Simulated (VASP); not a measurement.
A run of VASP 6.6.1:

The input INCAR:

```
PREC = Accurate
ENCUT = 520
EDIFF = 1E-7
ISMEAR = 0
SIGMA = 0.05
LREAL = F
LASPH = T
NELM = 80
ALGO = Normal
ISIF = 2
LWAVE = F
LCHARG = T
GGA = PE
LELF = T
LVHAR = T
ISYM = 0
NBANDS = 36
```

KPOINTS

```
Automatic mesh
0
Gamma
  10 10 4
```

POSCAR

```
GaN
1.0
    2.2742384928     -2.2742384928      0.0000000000
    2.2742384928      0.0000000000     -2.2742384928
    5.6855962319      4.5484769855      3.4113577391
Ga N
3 3
Direct
    1.0000000000     -0.3958500000      0.7917000000
    0.3333333333      0.1041500000      0.4583666667
    0.6666666667      0.6041500000      0.1250333333
    0.6666666667      0.2291500000      0.8750333333
    1.0000000000     -0.2708500000      0.5417000000
    0.3333333333      0.2291500000      0.2083666667
```

Potentials or basis: VASP PAW PBE potentials, release 64 (Ga_d, N).

The run is started by

```sh
$ cat potpaw_PBE.64/Ga_d/POTCAR potpaw_PBE.64/N/POTCAR > POTCAR
$ mpirun -np 1 vasp_std > vasp.out
```

Hardware: 1 thread of Intel(R) Xeon(R) 6975P-C (Granite Rapids) (shared host).

Problem. How long does it take, and how much memory?

Solution. Run time: 3.3 min on 1 thread of Intel(R) Xeon(R) 6975P-C (Granite Rapids), on a shared host, peak memory 0.47 GiB. Counts: scf iterations 16, k points 204.
